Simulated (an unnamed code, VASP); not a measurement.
## B: VASP beside the unnamed code

Contents of INCAR:

```
  PREC = Accurate
  ENCUT = 600
  EDIFF = 1E-6
  ISMEAR = 0
  SIGMA = 0.1
  LREAL = F
  LASPH = T
  NELM = 80
  ALGO = Normal
  ISIF = 3
  LWAVE = F
  LCHARG = F
  GGA = PE
  IBRION = 2
  NSW = 90
  EDIFFG = -0.04
```

KPOINTS

```
Automatic mesh
0
Gamma
  6 6 6
```

The input POSCAR:

```
B
1.0
    1.9840634700      1.1454995800      3.2295335300
   -1.9840634700      1.1454995800      3.2295335300
    0.0000000000     -2.2909991600      3.2295335300
B
6
Direct
    0.5000000000      0.5000000000      0.0000000000
    0.0000000000      0.5000000000      0.5000000000
    0.5000000000      0.0000000000      0.5000000000
    0.1711832100      0.1711832100      0.1711832100
    0.8288167900      0.8288167900      0.8288167900
    0.0000000000      0.0000000000      0.0000000000
```

Input for the unnamed code:

```yaml
crystal:
  lattice:
    - [1.98406347, 1.14549958, 3.22953353]
    - [-1.98406347, 1.14549958, 3.22953353]
    - [0.0, -2.29099916, 3.22953353]
  atoms:
    - { symbol: B, position: [0.5, 0.5, 0.0] }
    - { symbol: B, position: [0.0, 0.5, 0.5] }
    - { symbol: B, position: [0.5, 0.0, 0.5] }
    - { symbol: B, position: [0.17118321, 0.17118321, 0.17118321] }
    - { symbol: B, position: [0.82881679, 0.82881679, 0.82881679] }
    - { symbol: B, position: [0.0, 0.0, 0.0] }
basis:
  ecutwfc: 420
kpoints:
  mp_grid: { grid: [6, 6, 6] }
hamiltonian:
  xc: pbe
scf:
  occupations: { method: gaussian, width: 0.1 }
  lower_state_search: "off"
output:
  forces: true
  stress: true
  eigenvalues: true
relax:
  adjacent_minimum: "off"
  f_tol: 0.04
  max_steps: 70
  cell: { stress_tol: 0.4 }
```

Alike in both runs: task relaxation of cell and atoms; functional PBE; k mesh 6 × 6 × 6; occupations gaussian, width 0.1 eV; no spin polarisation.

```csv
,VASP,unnamed code
version,VASP 6.6.1,unnamed code
potentials or method,"VASP PAW PBE potentials, release 64 (B), cutoff 600 eV","scalar-relativistic, plane waves, PAW"
valence electrons in the cell,18,18
```

The unnamed code gave:

* gap on the k mesh at the Fermi level, each at its own relaxed structure (eV): none
* relaxed volume (Å³/atom): 8.77
* relaxed cell length with the largest relative difference (Å): 3.792

Task: Which values does VASP return?

Result: gap on the k mesh at the Fermi level, each at its own relaxed structure (eV): none; relaxed volume (Å³/atom): 8.79; relaxed cell length with the largest relative difference (Å): 3.792.

A gap of «none» marks a metal or a gap that the smearing closes.

Noted on VASP's run: the volume moved by over 15 %.

Run times:

- unnamed code: 45 s of wall time on 1 thread of an Intel Xeon at 2.5 GHz (Skylake/Cascade Lake), started by `dft run input.yaml --threads 1 --pin off --max-ram 2560MiB --backend cpu --events-out ev --progress --plain --runs-dir out`.

Each run was timed once on a shared host, so it is rough. The unnamed code's time covers its whole relaxation, of 16 steps. The unnamed code was a development build. These times show the scale of the cost.
